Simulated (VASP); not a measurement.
Write the native input for VASP 6.6.1 that does the following.

```
Task                   : single point
Functional             : LDA
Potentials or basis    : VASP PAW LDA potentials, release 64 (Fe)
Cutoff                 : 600 eV
k mesh                 : 16 × 16 × 16
Occupations            : fermi-dirac, width 0.1 eV
Spin                   : no spin polarisation
Dipole correction      : no
Further INCAR settings : ALGO = Normal; EDIFF = 1e-06; NBANDS = 10
```

The structure of Fe lies in POSCAR:

```
Fe
1.0
   -1.3498227879      1.3498227879      1.3498227879
    1.3498227879     -1.3498227879      1.3498227879
    1.3498227879      1.3498227879     -1.3498227879
Fe
1
Direct
    0.0000000000      0.0000000000      0.0000000000
```

One way to write it, as run:

INCAR

```
SYSTEM = Fe
  PREC = Accurate
  ENCUT = 600
  EDIFF = 1E-6
  ISMEAR = -1
  SIGMA = 0.1
  LREAL = .FALSE.
  LASPH = .TRUE.
  NELM = 120
  ALGO = Normal
  ISIF = 2
  LWAVE = .FALSE.
  LCHARG = .TRUE.
  GGA = CA
  LELF = .TRUE.
  LVHAR = .TRUE.
  NBANDS = 10
  GGA_COMPAT = .FALSE.
```

KPOINTS

```
Automatic mesh
0
G
  16 16 16
  0 0 0
```

Potentials or basis: VASP PAW LDA potentials, release 64 (Fe).

Run with:

```sh
$ cat potpaw_LDA.64/Fe/POTCAR > POTCAR
$ mpirun -np 1 vasp_std > vasp.out
```

It gave:

```
Pressure               : -0.2 GPa
Band gap on the k mesh : zero (band 4 reaches 8.51 eV, above the bottom of band 5 at 6.22 eV)
```

Caveat: the run has no spin polarisation.

Run time: 6.9 s on 1 thread of Intel(R) Xeon(R) 6975P-C (Granite Rapids), on a shared host, peak memory 0.13 GiB.
